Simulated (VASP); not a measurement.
# AsRu (Pnma) in VASP: further runs

AsRu is run at these levels: LDA; tasks: single point.

Everything below comes from runs of VASP 6.6.1. Logs are shortened: lines on timing, memory, paths and dates and some standing lists are left out, and cuts for length are marked.

**1. The cell of the first run**

It takes space group Pnma (No. 62, orthorhombic). Conventional cell: a = 5.807 Å, b = 3.387 Å, c = 6.452 Å, α = 90.00°, β = 90.00°, γ = 90.00°. Within 3.4 Å of As (site symmetry m) lie 6 Ru at 2.48 to 2.63 Å and 4 As at 2.98 to 3.39 Å. Ru (site symmetry m) has 6 As at 2.48 to 2.63 Å and 6 Ru at 2.96 to 3.39 Å within 3.4 Å.

**2. Single point, LDA**

File INCAR:

```
PREC = Accurate
ENCUT = 500
EDIFF = 1E-6
ISMEAR = -1
SIGMA = 0.1
LREAL = F
LASPH = T
NELM = 120
ALGO = Normal
ISIF = 2
LWAVE = F
LCHARG = T
GGA = CA
LELF = T
LVHAR = T
NBANDS = 48
GGA_COMPAT = F
```

File KPOINTS:

```
Automatic mesh
0
Gamma
  5 8 5
```

File POSCAR:

```
AsRu
1.0
    5.8069265677      0.0000000000      0.0000000000
    0.0000000000      3.3867671480      0.0000000000
    0.0000000000      0.0000000000      6.4524990956
As Ru
4 4
Direct
    0.6962201500      0.2500000000      0.0699048100
    0.3037798500      0.7500000000      0.9300951900
    0.1962201500      0.2500000000      0.4300951900
    0.8037798500      0.7500000000      0.5699048100
    0.4945708900      0.2500000000      0.7044635600
    0.5054291100      0.7500000000      0.2955364400
    0.9945708900      0.2500000000      0.7955364400
    0.0054291100      0.7500000000      0.2044635600
```

Potentials or basis: VASP PAW LDA potentials, release 64 (As, Ru_pv).

Started as:

```sh
$ cat potpaw_LDA.64/As/POTCAR potpaw_LDA.64/Ru_pv/POTCAR > POTCAR
$ mpirun -np 1 vasp_std > vasp.out
```

OUTCAR:

```text
PREC = Accurate
   ENCUT = 500
   EDIFF = 1E-6
   ISMEAR = -1
   LREAL = F
   LASPH = T
   NELM = 120
   ISIF = 2
   GGA = CA

 ion  position               nearest neighbor table
   1  0.696  0.250  0.070-   7 2.48   6 2.49   6 2.49   8 2.62   8 2.62   5 2.63
   2  0.304  0.750  0.930-   8 2.48   5 2.49   5 2.49   7 2.62   7 2.62   6 2.63
   3  0.196  0.250  0.430-   5 2.48   8 2.49   8 2.49   6 2.62   6 2.62   7 2.63
   4  0.804  0.750  0.570-   6 2.48   7 2.49   7 2.49   5 2.62   5 2.62   8 2.63
   5  0.495  0.250  0.704-   3 2.48   2 2.49   2 2.49   4 2.62   4 2.62   1 2.63   7 2.96   7 2.96
                             6 3.14   6 3.14
   6  0.505  0.750  0.296-   4 2.48   1 2.49   1 2.49   3 2.62   3 2.62   2 2.63   8 2.96   8 2.96
                             5 3.14   5 3.14
   7  0.995  0.250  0.796-   1 2.48   4 2.49   4 2.49   2 2.62   2 2.62   3 2.63   5 2.96   5 2.96
                             8 3.14   8 3.14
   8  0.005  0.750  0.204-   2 2.48   3 2.49   3 2.49   1 2.62   1 2.62   4 2.63   6 2.96   6 2.96
                             7 3.14   7 3.14

  LATTYP: Found a simple orthorhombic cell.
 ALAT       =     3.3867671480
 B/A-ratio  =     1.7145928001
 C/A-ratio  =     1.9052089540

  Lattice vectors:

 A1 = (   0.0000000000,  -3.3867671480,   0.0000000000)
 A2 = (   5.8069265677,   0.0000000000,   0.0000000000)
 A3 = (   0.0000000000,   0.0000000000,   6.4524990956)

Analysis of symmetry for initial positions (statically):
=====================================================================
 Subroutine PRICEL returns:
 Original cell was already a primitive cell.

 Routine SETGRP: Setting up the symmetry group for a
 simple orthorhombic supercell.

 Subroutine GETGRP returns: Found  8 space group operations
 (whereof  2 operations were pure point group operations)
 out of a pool of  8 trial point group operations.

The static configuration has the point symmetry S_2 .
 The point group associated with its full space group is D_2h.

Analysis of symmetry for dynamics (positions and initial velocities):
=====================================================================
 Subroutine PRICEL returns:
 Original cell was already a primitive cell.

 Routine SETGRP: Setting up the symmetry group for a
 simple orthorhombic supercell.

 Subroutine GETGRP returns: Found  8 space group operations
 (whereof  2 operations were pure point group operations)
 out of a pool of  8 trial point group operations.

The dynamic configuration has the point symmetry S_2 .
 The point group associated with its full space group is D_2h.

 Subroutine INISYM returns: Found  8 space group operations
[... 110 lines left out ...]
   LREAL  =      F    real-space projection
   EDIFFG = 0.1E-04   stopping-criterion for IOM
   NSW    =      0    number of steps for IOM
   IBRION =     -1    ionic relax: 0-MD 1-quasi-New 2-CG
   NFREE  =      0    steps in history (QN), initial steepest desc. (CG)
   ISIF   =      2    stress and relaxation
   ISYM   =      2    0-nonsym 1-usesym 2-fastsym
   POTIM  = 0.5000    time-step for ionic-motion
   TEBEG  =    0.0;   TEEND  =   0.0 temperature during run
   PSTRESS=    0.0 pullay stress
   NELECT =      76.0000    total number of electrons
   NUPDOWN=      -1.0000    fix difference up-down
   EMIN   =  10.00;   EMAX   =-10.00  energy-range for DOS
   EFERMI =   0.00;   METHOD = LEGACY
   ISMEAR =    -1;   SIGMA  =   0.10  broadening in eV -4-tet -1-fermi 0-gaus
   EFERMI_NEDOS =   21; number of points for ismear=-14 and -15
   IALGO  =     38    algorithm
   IMIX   =      4    mixing-type and parameters
     AMIX     =   0.40;   BMIX     =  1.00
     AMIX_MAG =   1.60;   BMIX_MAG =  1.00
  volume/ion in A,a.u.               =      15.86       107.04
  Fermi-wavevector in a.u.,A,eV,Ry     =   1.379938  2.607704 25.908596  1.904228
  Thomas-Fermi vector in A             =   2.504861
   LORBIT       =      0    0 simple, 1 ext, 2 COOP (PROOUT), +10 PAW based schemes
   GGA     = CA    functional components
   LHFCALC =     F    Hartree Fock is set to
   AEXX    =    0.0000 exact exchange contribution
   IVDW    =     0    specifies the selected vdW correction
   LEPSILON=     F    determine dielectric tensor
   LRPA    =     F    only Hartree local field effects (RPA)
 non-spin polarized calculation
  energy-cutoff  :      500.00
  volume of cell :      126.90
 maximum number of plane-waves:      3246
 NGX is ok and might be reduce to    42

 number of electron      76.0000005 magnetization

 Free energy of the ion-electron system (eV)
  ---------------------------------------------------
  ext. energy  EPLUGINS =         0.00000000
  ---------------------------------------------------
  free energy    TOTEN  =       -66.24856277 eV

  energy without entropy =      -66.05666788  energy(sigma->0) =      -66.15261533

 E-fermi :   9.2353     XC(G=0): -12.4248

 val. band max:        9.2342554225   @ k =   0.4000   0.5000   0.4000
 cond. band min:       9.2502297497   @ k =   0.2000   0.5000   0.4000
 fundamental gap:      0.0159743272
 Fermi energy:         9.2353357006

 k-point     1 :       0.0000    0.0000    0.0000
  band No.  band energies     occupation
      1     -33.2394      2.00000
      2     -33.2252      2.00000
      3     -33.0608      2.00000
      4     -33.0559      2.00000
      5     -33.0263      2.00000
      6     -33.0118      2.00000
[... 1213 lines left out ...]
     47      13.3284      0.00000
     48      13.8156      0.00000

 [... further k-points ...]
[... 5 lines left out ...]
  --------------------------------------------------------------------------------------
  -------------------------------------------------------------------------------------
  Total      -12.1496755     -9.7767686    -11.2253030      0.0000000      0.0000000      0.0000000
  in kB     -153.3965652   -123.4372657   -141.7258372      0.0000000      0.0000000      0.0000000
  external PRESSURE =    -139.5198894 kB  Pullay stress =       0.0000000 kB

 VOLUME and BASIS-vectors are now :
 -----------------------------------------------------------------------------
  energy-cutoff  :      500.00
  volume of cell :      126.90
      direct lattice vectors                 reciprocal lattice vectors
     5.806926568  0.000000000  0.000000000     0.172208136  0.000000000  0.000000000
     0.000000000  3.386767148  0.000000000     0.000000000  0.295266830  0.000000000
     0.000000000  0.000000000  6.452499096     0.000000000  0.000000000  0.154978712

 POSITION                                       TOTAL-FORCE (eV/Angst)
 -----------------------------------------------------------------------------------
      4.04290      0.84669      0.45106         0.205833      0.000000      0.085020
      1.76403      2.54008      6.00144        -0.205833     -0.000000     -0.085020
      1.13944      0.84669      2.77519         0.205833      0.000000     -0.085020
      4.66749      2.54008      3.67731        -0.205833      0.000000      0.085020
      2.87194      0.84669      4.54555        -0.032606      0.000000     -0.001294
      2.93499      2.54008      1.90695         0.032606      0.000000      0.001294
      5.77540      0.84669      5.13320        -0.032606      0.000000      0.001294
      0.03153      2.54008      1.31930         0.032606     -0.000000     -0.001294
 -----------------------------------------------------------------------------------
    total drift:                                0.000000      0.000000     -0.000000

  FREE ENERGIE OF THE ION-ELECTRON SYSTEM (eV)
  ---------------------------------------------------
  free  energy   TOTEN  =       -66.2485627715 eV

  energy  without entropy=      -66.0566678807  energy(sigma->0) =      -66.15261533
```

OSZICAR:

```text
N       E                     dE             d eps       ncg     rms          rms(c)
DAV:   1     0.746866150507E+03    0.74687E+03   -0.41817E+04  4592   0.153E+03
DAV:   2    -0.298132428309E+02   -0.77668E+03   -0.75017E+03  4680   0.444E+02
DAV:   3    -0.670389093884E+02   -0.37226E+02   -0.35998E+02  5336   0.898E+01
DAV:   4    -0.678646786447E+02   -0.82577E+00   -0.82368E+00  4864   0.121E+01
DAV:   5    -0.678819269522E+02   -0.17248E-01   -0.17245E-01  6080   0.161E+00    0.233E+01
DAV:   6    -0.666835548106E+02    0.11984E+01   -0.82971E+00  4760   0.171E+01    0.765E+00
DAV:   7    -0.663683323883E+02    0.31522E+00   -0.18494E+00  4704   0.831E+00    0.662E+00
DAV:   8    -0.662512683686E+02    0.11706E+00   -0.41031E-01  4864   0.360E+00    0.728E-01
DAV:   9    -0.662491356614E+02    0.21327E-02   -0.13701E-02  4936   0.510E-01    0.401E-01
DAV:  10    -0.662487483694E+02    0.38729E-03   -0.40548E-03  4728   0.386E-01    0.116E-01
DAV:  11    -0.662485617512E+02    0.18662E-03   -0.76146E-04  4768   0.169E-01    0.257E-02
DAV:  12    -0.662485632217E+02   -0.14705E-05   -0.45259E-05  4416   0.302E-02    0.766E-03
DAV:  13    -0.662485627715E+02    0.45017E-06   -0.36530E-06  4368   0.913E-03
   1 F= -.66248563E+02 E0= -.66152615E+02  d E =-.191895E+00
```

stdout:

```text
POSCAR found type information on POSCAR AsRu
 POSCAR found :  2 types and       8 ions
 scaLAPACK will be used
 LDA part: xc-table for (Slater(with rela. corr.)+CA(PZ))
 , standard interpolation
 POSCAR, INCAR and KPOINTS ok, starting setup
 FFT: planning ... GRIDC
 FFT: planning ... GRID_SOFT
 FFT: planning ... GRID
 WAVECAR not read
 entering main loop
```

It took 5.7 min on 1 thread of Oxide Virtual Turin-like, shared host; peak memory 0.28 GiB.

What came out:

| Quantity | Value |
| --- | --- |
| Free energy | -66.2486 eV |
| Pressure | -14.0 GPa |
| Largest force | 0.223 eV/Å |
| Band gap on the k mesh | zero (bands 38 and 39 overlap by 0.34 eV) |

Forces on the atoms (eV/Å):
```
As   0.206  0.000  0.085
As  -0.206  0.000 -0.085
As   0.206  0.000 -0.085
As  -0.206  0.000  0.085
Ru  -0.033  0.000 -0.001
Ru   0.033  0.000  0.001
Ru  -0.033  0.000  0.001
Ru   0.033  0.000 -0.001
```

Levels at points of the mesh, in eV from the Fermi level:
```
           k point  band 36  band 37  band 38  band 39  band 40  band 41
(0.00, 0.00, 0.00)    -0.78    -0.65    -0.37    -0.29     0.72     1.04
(0.00, 0.50, 0.00)    -0.76    -0.12    -0.12     0.16     0.16     1.29
```

Caveat: the cell stands under tension.

(Continued in part 2 of 2.)
